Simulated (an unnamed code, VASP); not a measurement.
**One calculation of HfGe, two programs**

POSCAR

```
HfGe
1.0
    3.5008378700      0.0000000000      0.0000000000
    0.0000000000      3.5008378700      0.0000000000
    0.0000000000      0.0000000000      3.5008378700
Hf Ge
1 1
Direct
    0.0000000000      0.0000000000      0.0000000000
    0.5000000000      0.5000000000      0.5000000000
```

File INCAR.step1:

```
PREC = Accurate ; ENCUT = 620
EDIFF = 1E-5 ; ISMEAR = -1
SIGMA = 0.05 ; LREAL = F
LASPH = T ; NELM = 120
ALGO = Normal ; LWAVE = T
LCHARG = F ; GGA = PE
NBANDS = 19 ; GGA_COMPAT = F
IBRION = 2 ; ISIF = 3
EDIFFG = -0.005 ; NELMIN = 4
NSW = 100 ; KPAR = 8
```

Contents of INCAR.step2:

```
PREC = Accurate ; ENCUT = 620
EDIFF = 1E-7 ; ISMEAR = -1
SIGMA = 0.05 ; LREAL = F
LASPH = T ; NELM = 120
ALGO = Normal ; ISIF = 3
LWAVE = F ; LCHARG = F
GGA = PE ; LHFCALC = T
AEXX = 0.25 ; HFSCREEN = 0.3
PRECFOCK = Normal ; IBRION = 2
NSW = 60 ; EDIFFG = -0.01
ISTART = 1 ; GGA_COMPAT = F
NELMIN = 4 ; KPAR = 8
```

KPOINTS

```
regular mesh
0
Gamma
  4 4 4
```

Contents of input:

```
crystal:
  lattice:
    - [3.50083787, 0.0, 0.0]
    - [0.0, 3.50083787, 0.0]
    - [0.0, 0.0, 3.50083787]
  atoms:
    - { symbol: Hf, position: [0.0, 0.0, 0.0] }
    - { symbol: Ge, position: [0.5, 0.5, 0.5] }
hamiltonian:
  xc: { exchange: pbe, correlation: pbe, exx: { coeff: 0.25, omega: 0.3 } }
  pseudopotentials: { kind: paw }
kpoints:
  mp_grid: { grid: [4, 4, 4] }
scf:
  occupations: { method: fermi_dirac, width: 0.05 }
output:
  forces: true
  stress: true
  eigenvalues: true
  write_density: true
  write_potential: true
  elf: true
  volumetric_format: npy
relax:
  f_tol: 0.01
  max_steps: 40
  cell: { stress_tol: 0.05 }
```

Alike in both runs: task relaxation of cell and atoms; functional PBE-based screened hybrid with a share of 0.25 of exact exchange and HFSCREEN = 0.3; k mesh 4 × 4 × 4; occupations fermi-dirac, width 0.05 eV; no spin polarisation.

|  | VASP | unnamed code |
| --- | --- | --- |
| version | VASP 6.6.1 | unnamed code |
| potentials or method | VASP PAW PBE potentials, release 64 (Hf_pv, Ge_d) | unnamed-code PAW |
| plane-wave cutoff (eV) | 620 | 420 |
| valence electrons in the cell | 24 | 40 |

```tsv
	VASP	unnamed code	unnamed code less VASP
gap on the k mesh at the Fermi level, each at its own relaxed structure (eV)	none	none	-
relaxed volume (Å³/atom)	18.82	19.04	+0.213
relaxed length of the cell vector where the two differ most in proportion (Å)	3.351	3.364	+0.0126
```

VASP's potentials were made for PBE, not for PBE-based screened hybrid. A gap of «none» marks a metal or a gap that the smearing closes. VASP's potentials hold 24 valence electrons a cell and the unnamed code's 40, so a difference there can come from the potentials and not from the codes.

The k mesh is coarse, so the values compare programs but aren't converged. Spin-orbit coupling is off throughout. Noted on the unnamed code's run: the plane-wave basis is chosen anew once the cell has moved, so the energies of steps on either side of that aren't comparable.

Time and hardware:

- unnamed code: 44 s of wall time on 1 NVIDIA H100 GPU, with 2 threads of an AMD EPYC 7R13 (Zen 3).

Each time is that of a single run on a shared host, so it is rough. The unnamed code's time covers its whole relaxation, of 5 steps. The unnamed code was a development build. These times show the scale of the cost.
